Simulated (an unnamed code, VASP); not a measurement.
# AlP: VASP beside the unnamed code

```
Al P
1.0
     0.01370    2.73926    2.73926
     2.73926    0.01370    2.73926
     2.73926    2.73926    0.01370
Al P
1 1
Direct
  0.00036 0.00036 0.00036
  0.24964 0.24964 0.24964
```

Change from the starting cell: epitaxial_111 strain -0.5%.

Alike in both runs: task single point; functional PBE; k mesh 8 × 8 × 8; occupations fermi-dirac, width 0.02 eV; no spin polarisation.

|  | VASP | unnamed code |
| --- | --- | --- |
| version | VASP 6.6.1 | unnamed code |
| potentials or method | VASP PAW PBE potentials, release 64 (Al, P) | plane waves, PAW |
| plane-wave cutoff (eV) | 500 | 420 |
| valence electrons in the cell | 8 | 8 |

```csv
,VASP,unnamed code,unnamed code less VASP
gap on the k mesh at the Fermi level (eV),1.56,1.56,+0.002
pressure (GPa),1.9,2.0,+0.10
"traceless stress, the component that is largest in VASP (GPa)",-0.32,-0.32,+0.001
```

With one functional, cell and mesh, what is left measures potentials, basis and numerics.

How long it took:

- unnamed code: 2.1 s of wall time on 4 threads of an AMD EPYC (Zen 3), started by `dft run input.yaml --threads 4 --pin off --max-ram 4608MiB --backend cpu --events-out ev --progress --plain --runs-dir out`.

Each time is that of a single run on a host shared with other jobs, which can slow it. A time includes anything else that the run computed. The unnamed code was a development build.
